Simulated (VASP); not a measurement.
# NiO2 (C2/m) in VASP: further runs

NiO2 is run at these levels: r2SCAN; tasks: single point.

Program: VASP 6.6.1. These are calculated values, not measurements. Logs are shortened: lines on timing, memory, paths and dates and some standing lists are left out, and cuts for length are marked.

### Step 1. The cell of the first run

The typed cell holds 3 atoms: a = 2.769 Å, b = 2.769 Å, c = 4.643 Å, α = 107.33°, β = 107.33°, γ = 60.00°.

### Step 2. Single point, r2SCAN (volume scaled by 0.94, then relaxed in part)

Contents of POSCAR:

```
NiO2
1.0
    2.3977911285     -1.3843596674     -0.0042945552
    2.3977911285      1.3843596674     -0.0042945552
   -1.5895173880      0.0000000000      4.3629260501
Ni O
1 2
Direct
    0.0000000000      0.0000000000      0.0000000000
    0.7383765836      0.7383765836      0.2152877276
    0.2616234164      0.2616234164      0.7847122724
```

Contents of INCAR.step1:

```
SYSTEM = NiO2
PREC     = Accurate       ! precision mode
ENCUT    = 520            ! plane-wave cutoff, eV
ISMEAR   = 0              ! smearing method
SIGMA    = 0.02           ! smearing width, eV
LREAL    = .False.        ! projectors in reciprocal space
LASPH    = .True.         ! aspherical terms in the spheres
NELM     = 100            ! most SCF steps
NBANDS   = 18             ! bands
GGA      = PE             ! functional
ALGO     = Normal         ! electronic algorithm
EDIFF    = 1E-4           ! SCF threshold, eV
LWAVE    = .True.         ! write WAVECAR
LCHARG   = .False.        ! write CHGCAR
```

Contents of INCAR.step2:

```
SYSTEM = NiO2
PREC     = Accurate       ! precision mode
ENCUT    = 520            ! plane-wave cutoff, eV
EDIFF    = 1E-7           ! SCF threshold, eV
ISMEAR   = 0              ! smearing method
SIGMA    = 0.02           ! smearing width, eV
LREAL    = .False.        ! projectors in reciprocal space
LASPH    = .True.         ! aspherical terms in the spheres
NELM     = 100            ! most SCF steps
ALGO     = Normal         ! electronic algorithm
ISIF     = 2              ! what is computed and relaxed
LWAVE    = .False.        ! write WAVECAR
LCHARG   = .False.        ! write CHGCAR
METAGGA  = R2SCAN         ! meta-GGA
LMIXTAU  = .True.       
NBANDS   = 18             ! bands
ISTART   = 1
```

Contents of KPOINTS:

```
Automatic mesh
0
Gamma
  12 12 6
  0 0 0
```

Potentials or basis: VASP PAW PBE potentials, release 64 (Ni, O).

Command:

```bash
$ cat potpaw_PBE.64/Ni/POTCAR potpaw_PBE.64/O/POTCAR > POTCAR
$ cp INCAR.step1 INCAR
$ mpirun -np 1 vasp_std > vasp.out
$ cp INCAR.step2 INCAR
$ mpirun -np 1 vasp_std > vasp.out
```

OUTCAR:

```text
SYSTEM = NiO2
   PREC = Accurate
   ENCUT = 520
   EDIFF = 1E-7
   ISMEAR = 0
   LREAL = .False.
   LASPH = .True.
   NELM = 100
   ISIF = 2
   METAGGA = R2SCAN
   ISTART = 1

 ion  position               nearest neighbor table
   1  0.000  0.000  0.000-   2 1.85   3 1.85   2 1.85   2 1.85   3 1.85   3 1.85
   2  0.738  0.738  0.215-   1 1.85   1 1.85   1 1.85
   3  0.262  0.262  0.785-   1 1.85   1 1.85   1 1.85

  LATTYP: Found a base centered monoclinic cell.
 ALAT       =     4.7955899487
 B/A-ratio  =     0.5773469718
 C/A-ratio  =     0.9682764071
 COS(beta)  =    -0.3439956836

  Lattice vectors:

 A1 = (   2.3977911285,  -1.3843596674,  -0.0042945552)
 A2 = (   2.3977911285,   1.3843596674,  -0.0042945552)
 A3 = (  -1.5895173880,   0.0000000000,   4.3629260501)

Analysis of symmetry for initial positions (statically):
=====================================================================
 Subroutine PRICEL returns:
 Original cell was already a primitive cell.

 Routine SETGRP: Setting up the symmetry group for a
 base centered monoclinic supercell.

 Subroutine GETGRP returns: Found  4 space group operations
 (whereof  4 operations were pure point group operations)
 out of a pool of  4 trial point group operations.

The static configuration has the point symmetry C_2h.

Analysis of symmetry for dynamics (positions and initial velocities):
=====================================================================
 Subroutine PRICEL returns:
 Original cell was already a primitive cell.

 Routine SETGRP: Setting up the symmetry group for a
 base centered monoclinic supercell.

 Subroutine GETGRP returns: Found  4 space group operations
 (whereof  4 operations were pure point group operations)
 out of a pool of  4 trial point group operations.

The dynamic configuration has the point symmetry C_2h.

 Subroutine INISYM returns: Found  4 space group operations
 (whereof  4 operations are pure point group operations),
 and found     1 'primitive' translations

----------------------------------------------------------------------------------------

                                     Primitive cell

  volume of cell :      28.9457

  direct lattice vectors                    reciprocal lattice vectors
     2.397791129 -1.384359667 -0.004294555     0.208661408 -0.361177815  0.076020298
     2.397791129  1.384359667 -0.004294555     0.208661408  0.361177815  0.076020298
    -1.589517388  0.000000000  4.362926050     0.000410783  0.000000000  0.229353635

  length of vectors
     2.768731195  2.768731195  4.643456605     0.423990664  0.423990664  0.229354002

  position of ions in fractional coordinates (direct lattice)
     0.000000000  0.000000000  0.000000000
     0.738376584  0.738376584  0.215287728
     0.261623416  0.261623416  0.784712272

  ion indices of the primitive-cell ions
   primitive index   ion index
                 1           1
                 2           2
                 3           3

----------------------------------------------------------------------------------------

 KPOINTS: Automatic mesh

Automatic generation of k-mesh.
 Grid dimensions read from file:
 generate k-points for:   12   12    6

 Generating k-lattice:

  Cartesian coordinates                     Fractional coordinates (reciprocal lattice)
     0.017388451 -0.030098151  0.006335025     0.083333333 -0.000000000  0.000000000
     0.017388451  0.030098151  0.006335025    -0.000000000  0.083333333  0.000000000
     0.000068464  0.000000000  0.038225606     0.000000000  0.000000000  0.166666667

  Length of vectors
     0.035332555  0.035332555  0.038225667

  Shift w.r.t. Gamma in fractional coordinates (k-lattice)
     0.000000000  0.000000000  0.000000000

 Subroutine IBZKPT returns following result:
 ===========================================

 Found    242 irreducible k-points:

 Following reciprocal coordinates:
            Coordinates               Weight
  0.000000  0.000000  0.000000      1.000000
  0.083333 -0.000000  0.000000      4.000000
  0.166667  0.000000 -0.000000      4.000000
  0.250000 -0.000000  0.000000      4.000000
  0.333333  0.000000 -0.000000      4.000000
  0.416667  0.000000  0.000000      4.000000
[... 16 lines left out ...]
  0.500000  0.166667  0.000000      4.000000
 -0.416667  0.166667  0.000000      4.000000
 [... further k-points ...]
   k-points           NKPTS =    242   k-points in BZ     NKDIM =    242   number of bands    NBANDS=     18
   number of dos      NEDOS =    301   number of ions     NIONS =      3
   total plane-waves  NPLWV =  20736
   dimension x,y,z NGX =    24 NGY =   24 NGZ =   36
   dimension x,y,z NGXF=    48 NGYF=   48 NGZF=   72
   ions per type =               1   2
   NGX,Y,Z   is equivalent  to a cutoff of  14.41, 14.41, 12.89 a.u.
   NGXF,Y,Z  is equivalent  to a cutoff of  28.82, 28.82, 25.78 a.u.
 SYSTEM =  NiO2
   PREC   = accura    normal or accurate (medium, high low for compatibility)
   ISTART =      1    job   : 0-new  1-cont  2-samecut
   ICHARG =      0    charge: 1-file 2-atom 10-const
   ISPIN  =      1    spin polarized calculation?
   LNONCOLLINEAR =      F non collinear calculations
   LSORBIT =      F    spin-orbit coupling
   LASPH  =      T    aspherical Exc in radial PAW
   ENCUT  =  520.0 eV  38.22 Ry    6.18 a.u.   5.15  5.15  8.63*2*pi/ulx,y,z
   NELM   =    100;   NELMIN=  2; NELMDL=  0     # of ELM steps
   EDIFF  = 0.1E-06   stopping-criterion for ELM
   LREAL  =      F    real-space projection
   EDIFFG = 0.1E-05   stopping-criterion for IOM
   NSW    =      0    number of steps for IOM
   IBRION =     -1    ionic relax: 0-MD 1-quasi-New 2-CG
   NFREE  =      0    steps in history (QN), initial steepest desc. (CG)
   ISIF   =      2    stress and relaxation
   ISYM   =      2    0-nonsym 1-usesym 2-fastsym
   POTIM  = 0.5000    time-step for ionic-motion
   TEBEG  =    0.0;   TEEND  =   0.0 temperature during run
   PSTRESS=    0.0 pullay stress
   NELECT =      22.0000    total number of electrons
   NUPDOWN=      -1.0000    fix difference up-down
   EMIN   =  10.00;   EMAX   =-10.00  energy-range for DOS
   EFERMI =   0.00;   METHOD = LEGACY
   ISMEAR =     0;   SIGMA  =   0.02  broadening in eV -4-tet -1-fermi 0-gaus
   EFERMI_NEDOS =   21; number of points for ismear=-14 and -15
   IALGO  =     38    algorithm
   IMIX   =      4    mixing-type and parameters
     AMIX     =   0.40;   BMIX     =  1.00
     AMIX_MAG =   1.60;   BMIX_MAG =  1.00
  volume/ion in A,a.u.               =       9.65        65.11
  Fermi-wavevector in a.u.,A,eV,Ry     =   1.494012  2.823274 30.369193  2.232073
  Thomas-Fermi vector in A             =   2.606339
   LORBIT       =      0    0 simple, 1 ext, 2 COOP (PROOUT), +10 PAW based schemes
   METAGGA = R2SCAN    functional components
   LHFCALC =     F    Hartree Fock is set to
   AEXX    =    0.0000 exact exchange contribution
   IVDW    =     0    specifies the selected vdW correction
   LEPSILON=     F    determine dielectric tensor
   LRPA    =     F    only Hartree local field effects (RPA)
 non-spin polarized calculation
 Gauss-broadening in eV      SIGMA  =   0.02
  energy-cutoff  :      520.00
  volume of cell :       28.95
 maximum number of plane-waves:       791
 NGX is ok and might be reduce to    24
   NGX = 11   NGY = 11   NGZ = 17

 number of electron      22.0000011 magnetization

 Free energy of the ion-electron system (eV)
  ---------------------------------------------------
  ext. energy  EPLUGINS =         0.00000000
  ---------------------------------------------------
  free energy    TOTEN  =       -26.45122072 eV

  energy without entropy =      -26.45122072  energy(sigma->0) =      -26.45122072

 E-fermi :   3.2072     XC(G=0): -12.0996

 val. band max:        3.0193501380   @ k =  -0.0833   0.0833   0.5000
 cond. band min:       4.3415269263   @ k =   0.2500   0.2500   0.5000
 fundamental gap:      1.3221767883
 Fermi energy:         3.2072187600

 k-point     1 :       0.0000    0.0000    0.0000
  band No.  band energies     occupation
      1     -17.6944      2.00000
      2     -15.0558      2.00000
      3      -3.1653      2.00000
      4      -2.5994      2.00000
      5      -2.5994      2.00000
      6       0.5824      2.00000
[... 10 lines left out ...]
     17      24.1476      0.00000
     18      24.1481      0.00000

 k-point     2 :       0.0833   -0.0000    0.0000
  band No.  band energies     occupation
      1     -17.5973      2.00000
      2     -15.0684      2.00000
      3      -3.0493      2.00000
      4      -2.6271      2.00000
      5      -2.5347      2.00000
      6       0.3781      2.00000
[... 10 lines left out ...]
     17      23.4322      0.00000
     18      24.3931      0.00000

 k-point     3 :       0.1667    0.0000   -0.0000
  band No.  band energies     occupation
      1     -17.3210      2.00000
      2     -15.1065      2.00000
      3      -2.8209      2.00000
      4      -2.5756      2.00000
      5      -2.3568      2.00000
      6      -0.2774      2.00000
[... 10 lines left out ...]
     17      22.1683      0.00000
     18      24.4647      0.00000

 k-point     4 :       0.2500   -0.0000    0.0000
  band No.  band energies     occupation
      1     -16.9093      2.00000
      2     -15.1703      2.00000
      3      -2.8409      2.00000
      4      -2.1230      2.00000
      5      -2.1010      2.00000
      6      -1.1689      2.00000
[... 375 lines left out ...]
      4      -2.4792      2.00000
      5      -1.5026      2.00000
      6      -1.1474      2.00000
[... 10 lines left out ...]
     17      21.0093      0.00000
     18      21.4318      0.00000

 k-point    23 :       0.5000    0.1667    0.0000
  band No.  band energies     occupation
      1     -15.8573      2.00000
      2     -15.4194      2.00000
      3      -3.1406      2.00000
      4      -2.5185      2.00000
      5      -1.4418      2.00000
      6      -0.7297      2.00000
[... 10 lines left out ...]
     17      21.0780      0.00000
     18      21.4533      0.00000

 k-point    24 :      -0.4167    0.1667    0.0000
  band No.  band energies     occupation
      1     -15.6114      2.00000
      2     -15.5600      2.00000
      3      -3.3041      2.00000
      4      -2.4719      2.00000
      5      -1.2803      2.00000
      6      -0.7276      2.00000
[... 10 lines left out ...]
     17      21.0802      0.00000
     18      21.8020      0.00000

 [... further k-points ...]
[... 5 lines left out ...]
  --------------------------------------------------------------------------------------
  -------------------------------------------------------------------------------------
  Total        0.7884489      0.7883671      0.6283473      0.0000000      0.0000000     -0.0005155
  in kB       43.6414786     43.6369552     34.7796893      0.0000000      0.0000000     -0.0285320
  external PRESSURE =      40.6860410 kB  Pullay stress =       0.0000000 kB

 VOLUME and BASIS-vectors are now :
 -----------------------------------------------------------------------------
  energy-cutoff  :      520.00
  volume of cell :       28.95
      direct lattice vectors                 reciprocal lattice vectors
     2.397791129 -1.384359667 -0.004294555     0.208661408 -0.361177815  0.076020298
     2.397791129  1.384359667 -0.004294555     0.208661408  0.361177815  0.076020298
    -1.589517388  0.000000000  4.362926050     0.000410783  0.000000000  0.229353635

 POSITION                                       TOTAL-FORCE (eV/Angst)
 -----------------------------------------------------------------------------------
      0.00000      0.00000      0.00000        -0.000000      0.000000      0.000000
      3.19874      0.00000      0.93294         0.000296      0.000000      0.145211
      0.00732      0.00000      3.42139        -0.000296      0.000000     -0.145211
 -----------------------------------------------------------------------------------
    total drift:                                0.000000     -0.000000     -0.000000

  FREE ENERGIE OF THE ION-ELECTRON SYSTEM (eV)
  ---------------------------------------------------
  free  energy   TOTEN  =       -26.4512207168 eV

  energy  without entropy=      -26.4512207168  energy(sigma->0) =      -26.45122072
```

Run time: 15 min. Hardware: 1 thread of AMD EPYC 7R13, shared host; peak memory 0.22 GiB.

What came out:

```
Free energy            : -26.4512 eV
Pressure               : 4.1 GPa
Largest force          : 0.145 eV/Å
Band gap on the k mesh : 1.32 eV, indirect (least direct gap 1.51 eV)
```

Forces on the atoms (eV/Å):
```
Ni   0.000  0.000  0.000
O    0.000  0.000  0.145
O    0.000  0.000 -0.145
```

Caveat: the cell differs from its parent crystal (volume scaled by 0.94, then relaxed in part); the PAW data sets were made with another functional, which shifts forces and pressure a little.

### Step 3. Single point, r2SCAN

This run uses another cell than the first one, of 10.30 Å³/atom, 1.068 times its volume.

Contents of POSCAR:

```
NiO2
1.0
    2.4042131335     -1.3880572634      0.0013977753
    2.4042131335      1.3880572634      0.0013977753
   -1.5826453162      0.0000000000      4.6294552391
Ni O
1 2
Direct
    0.0000000000      0.0000000000      0.0000000000
    0.7333545714      0.7333545714      0.2030040008
    0.2666454286      0.2666454286      0.7969959992
```

Contents of INCAR.step1:

```
SYSTEM = NiO2
ALGO = Normal ; EDIFF = 1E-5
ENCUT = 660 ; GGA = PE
GGA_COMPAT = .FALSE. ; ISMEAR = 0
LASPH = .TRUE. ; LCHARG = .FALSE.
LREAL = .FALSE. ; LWAVE = .TRUE.
NBANDS = 22 ; NELM = 120
PREC = Accurate ; SIGMA = 0.1
```

Contents of INCAR.step2:

```
SYSTEM = NiO2
ALGO = Normal ; EDIFF = 1E-6
ENCUT = 660 ; GGA_COMPAT = .FALSE.
ISIF = 2 ; ISMEAR = 0
ISTART = 1 ; LASPH = .TRUE.
LCHARG = .FALSE. ; LMIXTAU = .TRUE.
LREAL = .FALSE. ; LWAVE = .FALSE.
METAGGA = R2SCAN ; NBANDS = 22
NELM = 120 ; PREC = Accurate
SIGMA = 0.1
```

Contents of KPOINTS:

```
k-points
0
G
  8 8 4
  0 0 0
```

Potentials or basis: VASP PAW PBE potentials, release 64 (Ni_sv_GW, O).

Command:

```bash
$ cat potpaw_PBE.64/Ni_sv_GW/POTCAR potpaw_PBE.64/O/POTCAR > POTCAR
$ cp INCAR.step1 INCAR
$ mpirun -np 1 vasp_std > vasp.out
$ cp INCAR.step2 INCAR
$ mpirun -np 1 vasp_std > vasp.out
```

Run time: 1.9 min. Hardware: 1 thread of Intel Xeon 6975P-C (Granite Rapids), shared host; peak memory 0.24 GiB.

The run converged. Its results:

```yaml
Free_energy: -27.5595 eV
Pressure: -0.4 GPa
Largest_force: 0.046 eV/Å
Band_gap_on_the_k_mesh: 1.46 eV, indirect (least direct gap 1.68 eV)
```

Forces on the atoms (eV/Å):
```
Ni   0.000  0.000  0.000
O    0.001  0.000  0.046
O   -0.001  0.000 -0.046
```

Stress tensor (GPa, compression positive):
```
-0.08  0.00  0.00
 0.00 -0.07  0.00
 0.00  0.00 -1.10
```

Levels at points of the mesh, in eV from the valence-band top:
```csv
k point,band 13,band 14,band 15,band 16,band 17,band 18
"(0.00, 0.00, 0.00)",-0.87,-0.58,-0.46,2.77,2.77,8.81
"(0.50, 0.00, 0.00)",-1.83,-1.77,-1.09,1.96,2.63,14.08
"(0.50, 0.50, 0.00)",-1.79,-1.60,-1.19,2.22,2.71,13.07
"(0.00, 0.00, 0.50)",-0.91,-0.91,-0.13,2.79,2.79,11.06
"(0.50, 0.00, 0.50)",-1.79,-1.58,-1.19,2.22,2.71,13.06
"(0.50, 0.50, 0.50)",-1.81,-1.77,-1.09,1.95,2.63,14.11
```

Caveat: the PAW data sets were made with another functional, which shifts forces and pressure a little.
